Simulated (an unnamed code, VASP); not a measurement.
**Two plane-wave programs on TiGe4**

```
Ti Ge
1.0
     3.56762    0.00000    0.00000
     0.00000    3.56762    0.00000
     0.00000    0.00000    7.66889
Ti Ge
1 4
Direct
  0.00000 0.00000 0.50000
  0.00000 0.00000 0.00000
  0.50000 0.50000 0.33486
  0.50000 0.50000 0.66514
  0.50000 0.50000 0.00000
```

Alike in both runs: functional PBE; k mesh 10 × 10 × 6; occupations gaussian, width 0.1 eV; no spin polarisation.

The unnamed code relaxed the structure, and its values are those at the end. VASP's run is a single point on that final structure, the one shown.

```csv
,VASP,unnamed code
version,VASP 6.6.1,unnamed code
potentials or method,"VASP PAW PBE potentials, release 64 (Ti_sv, Ge_d)","scalar-relativistic, plane waves, PAW"
plane-wave cutoff (eV),520,420
valence electrons in the cell,68,68
```

|  | VASP | unnamed code | unnamed code less VASP |
| --- | --- | --- | --- |
| gap on the k mesh at the Fermi level (eV) | none | none | - |
| pressure (GPa) | 0.0 | 0.0 | -0.03 |

A gap of «none» marks a metal or a gap that the smearing closes. With one functional, cell and mesh, what is left measures potentials, basis and numerics.

How long it took:

|  | unnamed code | VASP |
| --- | --- | --- |
| wall time | 204 s | not given |
| run on | 1 thread | 1 core |
| processor | Intel Xeon at 2.5 GHz (Skylake/Cascade Lake) | Intel Xeon 6975P-C (Granite Rapids) |
| launch command | `dft run input.yaml --threads 1 --pin off --max-ram 2560MiB --backend cpu --events-out ev --progress --plain --runs-dir out` | `mpirun -np 1 vasp_std > vasp.out` |

Each run was timed once on a shared host, so it is rough. The unnamed code's time covers its whole relaxation, of 5 steps. The unnamed code was a development build. These times show the scale of the cost.
